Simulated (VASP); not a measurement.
## SiC: single point with LDA

SiC:

```
Si C
1.0
     0.00000    2.16456    2.16456
     2.16456    0.00000    2.16456
     2.16456    2.16456    0.00000
Si C
1 1
Direct
  0.75000 0.75000 0.75000
  0.00000 0.00000 0.00000
```

```
Program             : VASP 6.6.1
Task                : single point
Functional          : LDA
Potentials or basis : VASP PAW LDA potentials, release 64 (Si, C)
Cutoff              : 600 eV
k mesh              : 10 × 10 × 10
Occupations         : gaussian, width 0.01 eV
Spin                : no spin polarisation
```

```json
{"Pressure": "0.2 GPa", "Band gap on the k mesh": "1.29 eV (least direct gap 4.52 eV)"}
```

Levels at points of the mesh, in eV from the valence-band top:
```csv
k point,band 1,band 2,band 3,band 4,band 5,band 6,band 7,band 8,band 9
"(0.00, 0.00, 0.00)",-15.47,0.00,0.00,0.00,6.53,7.33,7.33,7.33,14.58
"(0.50, 0.00, 0.00)",-11.78,-8.67,-1.06,-1.06,5.57,7.21,7.21,10.03,16.17
"(0.50, 0.50, 0.00)",-10.28,-7.88,-3.23,-3.23,1.29,4.26,14.06,14.06,14.82
```

Wall time 5.4 s on 1 thread of Intel Xeon 8481C, with other jobs on the host, peak memory 0.13 GiB.

A k mesh can miss the band edges.
